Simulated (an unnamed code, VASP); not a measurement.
**One calculation of CaS, two programs**

```
Ca S
1.0
     0.00000    2.78222    2.78222
     2.78222    0.00000    2.78222
     2.78222    2.78222    0.00000
Ca S
1 1
Direct
  0.00180 0.00180 0.00180
  0.50000 0.50000 0.50000
```

Change from the starting cell: atom 1 moved by [0.01, 0.01, 0.01] A.

Alike in both runs: task single point; functional LDA; k mesh 6 × 6 × 6; no spin polarisation.

```csv
,VASP,unnamed code
version,VASP 6.6.1,unnamed code
potentials or method,"VASP PAW LDA potentials, release 64 (Ca_sv, S), cutoff 500 eV","all-electron LAPW, scalar-relativistic"
occupations,"gaussian, width 0.01 eV",fixed
```

```csv
,VASP,unnamed code,unnamed code less VASP
gap on the k mesh at the Fermi level (eV),1.96,1.97,+0.012
pressure (GPa),0.3,0.0,-0.26
rms of the force components (eV/Å),0.039,0.038,-0.0006
```

LDA's correlation is that of Perdew and Zunger in VASP and of Perdew and Wang (1992) in the unnamed code. Atom by atom the forces differ by 0.001 eV/Å (rms over components). The unnamed code ran all-electron here, and VASP with PAW potentials.

How long it took:

|  | VASP | unnamed code |
| --- | --- | --- |
| wall time | not given | 12 s |
| run on | 1 core | 1 thread |
| processor | Intel Xeon 8259CL | Arm Neoverse V1 |
| launch command | `mpirun -np 1 vasp_std > vasp.out` | `dft run input.yaml --threads 1 --pin off --max-ram 3072MiB --backend cpu --events-out ev --progress --plain --runs-dir out` |

Each run was timed once on a shared host, so it is rough. A time includes anything else that the run computed. The unnamed code was a development build.
